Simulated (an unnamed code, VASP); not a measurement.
# MgSe in VASP and in the unnamed code

```
Mg Se
1.0
    -0.03603    2.96219    2.96219
     2.96219   -0.03603    2.96219
     2.96219    2.96219   -0.03603
Mg Se
1 1
Cartesian
  -0.0068 -0.0068 -0.0068
  1.4789 1.4789 1.4789
```

Change from the starting cell: strained cell.

Alike in both runs: functional PBEsol; k mesh 6 × 6 × 6; occupations gaussian, width 0.02 eV; no spin polarisation.

The unnamed code relaxed the structure, and its values are those at the end. VASP's run is a single point on that final structure, the one shown.

|  | VASP | unnamed code |
| --- | --- | --- |
| version | VASP 6.6.1 | unnamed code |
| potentials or method | VASP PAW PBE potentials, release 64 (Mg, Se), cutoff 600 eV | scalar-relativistic, plane waves, PAW |
| valence electrons in the cell | 8 | 26 |

|  | VASP | unnamed code | unnamed code less VASP |
| --- | --- | --- | --- |
| gap on the k mesh at the Fermi level (eV) | 2.40 | 2.40 | -0.002 |
| least direct gap on the mesh (eV) | 2.40 | 2.40 | -0.002 |
| pressure (GPa) | -0.6 | -0.5 | 0.00 |

VASP's potentials were made for PBE, not for PBEsol, and the unnamed code warns of the same on its side. VASP's potentials hold 8 valence electrons a cell and the unnamed code's 26, so a difference there can come from the potentials and not from the codes. The unnamed code's warnings: stress scf threshold loose.

How long it took:

|  | VASP | unnamed code |
| --- | --- | --- |
| wall time | not given | 1.8 s |
| run on | 1 core | 4 threads |
| processor | AMD EPYC 9R14 (Zen 4) | Intel Xeon Platinum 8559C (Emerald Rapids) |
| launch command | `mpirun -np 1 vasp_std > vasp.out` | `dft run input.yaml --threads 4 --pin off --max-ram 10240MiB --backend cpu --events-out ev --progress --plain --runs-dir out` |

Each time is that of a single run on a host shared with other jobs, which can slow it. The unnamed code's time covers its whole relaxation, of 2 steps. The unnamed code was a development build.
